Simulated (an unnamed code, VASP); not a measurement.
# CdSe in VASP and in the unnamed code

```
Cd Se
1.0
     0.00000    2.92024    2.92024
     2.92024    0.00000    2.92024
     2.92024    2.92024    0.00000
Cd Se
1 1
Cartesian
  0.0000 0.0000 0.0000
  4.3804 4.3804 4.3804
```

Change from the starting cell: hydrostatic strain -4.8%.

Alike in both runs: task single point; functional PBE; k mesh 8 × 8 × 8; occupations fermi-dirac, width 0.02 eV; no spin polarisation.

|  | VASP | unnamed code |
| --- | --- | --- |
| version | VASP 6.6.1 | unnamed code |
| potentials or method | VASP PAW PBE potentials, release 64 (Cd, Se) | plane waves, PAW |
| plane-wave cutoff (eV) | 500 | 420 |
| valence electrons in the cell | 18 | 36 |

|  | VASP | unnamed code | unnamed code less VASP |
| --- | --- | --- | --- |
| gap on the k mesh at the Fermi level (eV) | 0.86 | 0.85 | -0.006 |
| pressure (GPa) | 12.6 | 12.0 | -0.57 |

VASP's potentials hold 18 valence electrons a cell and the unnamed code's 36, so a difference there can come from the potentials and not from the codes.

Cost of the runs:

- unnamed code: 1.2 s of wall time on 4 threads of an Arm Neoverse V1, started by `dft run input.yaml --threads 4 --pin off --max-ram 4608MiB --backend cpu --events-out ev --progress --plain --runs-dir out`.

Each time is that of a single run on a shared host, so it is rough. A time includes anything else that the run computed. The unnamed code was a development build.
